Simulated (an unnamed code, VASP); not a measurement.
# Two plane-wave programs on AlAs

Contents of INCAR:

```
  PREC = Accurate
  ENCUT = 500
  EDIFF = 1E-6
  ISMEAR = 0
  SIGMA = 0.018000000000000002
  LREAL = F
  LASPH = T
  NELM = 120
  ALGO = Normal
  ISIF = 2
  LWAVE = F
  LCHARG = F
  GGA = PE
  NBANDS = 11
  GGA_COMPAT = F
```

The input KPOINTS:

```
Automatic mesh
0
Gamma
  8 8 8
```

The input POSCAR:

```
AlAs
1.0
    0.0000000000      2.8304000000      2.8304000000
    2.8304000000      0.0000000000      2.8304000000
    2.8304000000      2.8304000000      0.0000000000
As Al
1 1
Direct
    0.7500000000      0.7500000000      0.7500000000
    0.0000000000      0.0000000000      0.0000000000
```

input.yaml

```yaml
crystal:
  lattice:
    - [0.0, 2.8304, 2.8304]
    - [2.8304, 0.0, 2.8304]
    - [2.8304, 2.8304, 0.0]
  atoms:
    - { symbol: As, position: [0.75, 0.75, 0.75] }
    - { symbol: Al, position: [0.0, 0.0, 0.0] }
hamiltonian:
  xc: pbe
  pseudopotentials: { kind: paw }
kpoints:
  mp_grid: { grid: [8, 8, 8] }
scf:
  occupations: { method: gaussian, width: 0.018 }
output:
  forces: true
  stress: true
  eigenvalues: true
```

Alike in both runs: task single point; functional PBE; k mesh 8 × 8 × 8; occupations gaussian, width 0.018 eV; no spin polarisation.

```csv
,VASP,unnamed code
version,VASP 6.6.1,unnamed code
potentials or method,"VASP PAW PBE potentials, release 64 (As, Al)",unnamed-code PAW
plane-wave cutoff (eV),500,420
valence electrons in the cell,8,18
```

VASP gave:

```
gap on the k mesh at the Fermi level (eV) : 1.43
least direct gap on the mesh (eV)         : 2.06
pressure (GPa)                            : 2.8
```

**Question.** What did the unnamed code give for the same quantities?

**Answer.** gap on the k mesh at the Fermi level (eV): 1.44; least direct gap on the mesh (eV): 2.05; pressure (GPa): 2.6.

VASP's potentials hold 8 valence electrons a cell and the unnamed code's 18, so a difference there can come from the potentials and not from the codes.

Cost of the runs:

- unnamed code: 4.2 s of wall time on 2 threads of an Intel Xeon at 2.5 GHz (Skylake/Cascade Lake), started by `dft run input.yaml --threads 2 --pin off --max-ram 5632MiB --backend cpu --events-out ev --progress --plain --runs-dir out`.

Each time is that of a single run on a host shared with other jobs, which can slow it. A run may also have computed things that aren't shown. The unnamed code was a development build.
